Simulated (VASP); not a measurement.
Runs of VASP 6.6.1 on I. The structure is that of space group Cmce (No. 64), or close to it. The cells are those of the table. 

```csv
level,cell,k mesh,gap on the mesh (eV),pressure (GPa),largest force (eV/Å)
r2SCAN,"a = 4.469, b = 4.469, c = 9.764 Å, angles 90.0, 90.0, 61.9°, 4 atoms",6 × 6 × 2,1.30,(a),0.18
r2SCAN,"a = 4.603, b = 4.603, c = 10.058 Å, angles 90.0, 90.0, 61.9°, 4 atoms",6 × 6 × 2,1.12,-1.3,0.32
PBE,"a = 4.515, b = 4.515, c = 9.864 Å, angles 90.0, 90.0, 61.9°, 4 atoms",6 × 6 × 4,(b),0.5,0.20
r2SCAN,"a = 4.515, b = 4.515, c = 9.864 Å, angles 90.0, 90.0, 61.9°, 4 atoms",6 × 6 × 2,1.23,-0.1,-
r2SCAN,"a = 4.422, b = 4.422, c = 9.663 Å, angles 90.0, 90.0, 61.9°, 4 atoms",6 × 6 × 2,1.37,1.7,0.40
r2SCAN,"a = 4.559, b = 4.559, c = 9.962 Å, angles 90.0, 90.0, 61.9°, 4 atoms",6 × 6 × 2,1.17,-0.7,0.17
```

Alike in all rows: task single point; potentials or basis VASP PAW PBE potentials, release 64 (I); no spin polarisation; cutoff (eV) 520; smearing gaussian 0.01 eV.

Problem. Estimate the missing entries.

Solution. (a) 0.7; (b) 1.03.

Caveats: spin-orbit coupling is left out, which moves the levels of the heavy elements; the PAW data sets were made with another functional, which shifts forces and pressure a little (at least some runs).

A k mesh can miss the band edges, and the runs leave out spin-orbit coupling on I.

Wall times with 4 atoms in the input: PBE single point, 2.2 min; r2SCAN single point (5 runs), 4.1 to 7.6 min each. They ran on one MPI rank of Intel Xeon 8259CL. Launch command: `mpirun -np 1 vasp_std > vasp.out`. This isn't a like-for-like benchmark. The hosts were shared with other jobs, which can slow a run.
